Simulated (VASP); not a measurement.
Write the native input for VASP 6.6.1 that does the following.

```yaml
Task: single point
Functional: PBE
Potentials_or_basis: VASP PAW PBE potentials, release 64 (Te, O, Si)
Cutoff: 520 eV
k_mesh: 4 × 4 × 4
Occupations: gaussian, width 0.02 eV
Spin: no spin polarisation
Dipole_correction: no
Further_INCAR_settings: LREAL = Auto; ALGO = Normal; EDIFF = 1e-06; NBANDS = 65
```

The structure of Si2TeO6 lies in POSCAR:

```
Si2TeO6
1.0
    7.0423600000     -0.5144480000     -0.5610320000
   -0.4888440000      5.4962520000      0.1035160000
   -0.5153000000      0.1333860000      6.8534470000
Te O Si
2 12 4
Direct
    0.0035472362      0.6346770141      0.6351236061
    0.2947632562      0.1826346175      0.9189393890
    0.6124206702      0.5602830446      0.1548175569
    0.9283536507      0.4444051549      0.3948465078
    0.2840228920      0.9989706003      0.6269571837
    0.0219263868      0.0371591912      0.8868510853
    0.8266199988      0.4275321523      0.7899053768
    0.2150768187      0.4812747995      0.7263039296
    0.7603720885      0.1539544562      0.1027252547
    0.3320436731      0.8671804867      0.0706246125
    0.4462292339      0.7067329875      0.4315195765
    0.2436136955      0.3845548272      0.1427916113
    0.5753097402      0.1841742160      0.4076599162
    0.6565956813      0.9577218236      0.7447771785
    0.7184584257      0.3375162628      0.2664328495
    0.8182679455      0.1476639082      0.8827252135
    0.4844369586      0.9639759744      0.5514592989
    0.4026862337      0.6347380073      0.1972542500
```

These files were run (other wordings do the same):

INCAR

```
SYSTEM = Si2TeO6
ALGO     = Normal         ! electronic algorithm
EDIFF    = 1E-6           ! SCF threshold, eV
ENCUT    = 520            ! plane-wave cutoff, eV
GGA      = PE             ! functional
ISIF     = 2              ! what is computed and relaxed
ISMEAR   = 0              ! smearing method
LASPH    = .True.         ! aspherical terms in the spheres
LCHARG   = .False.        ! write CHGCAR
LREAL    = Auto         
LWAVE    = .False.        ! write WAVECAR
NBANDS   = 65             ! bands
NELM     = 80             ! most SCF steps
PREC     = Accurate       ! precision mode
SIGMA    = 0.02           ! smearing width, eV
```

KPOINTS

```
k-points
0
Gamma
  4 4 4
  0 0 0
```

Potentials or basis: VASP PAW PBE potentials, release 64 (Te, O, Si).

Command:

```console
$ cat potpaw_PBE.64/Te/POTCAR potpaw_PBE.64/O/POTCAR potpaw_PBE.64/Si/POTCAR > POTCAR
$ mpirun -np 1 vasp_std > vasp.out
```

Results of the run:

The pressure is 0.1 GPa, the largest force is 0.141 eV/Å and the band gap on the k mesh is 3.50 eV.

Caveat: spin-orbit coupling is left out, which moves the levels of the heavy elements.

It took 27 min on 1 thread of AMD EPYC (Zen 3), on a shared host, peak memory 0.54 GiB.
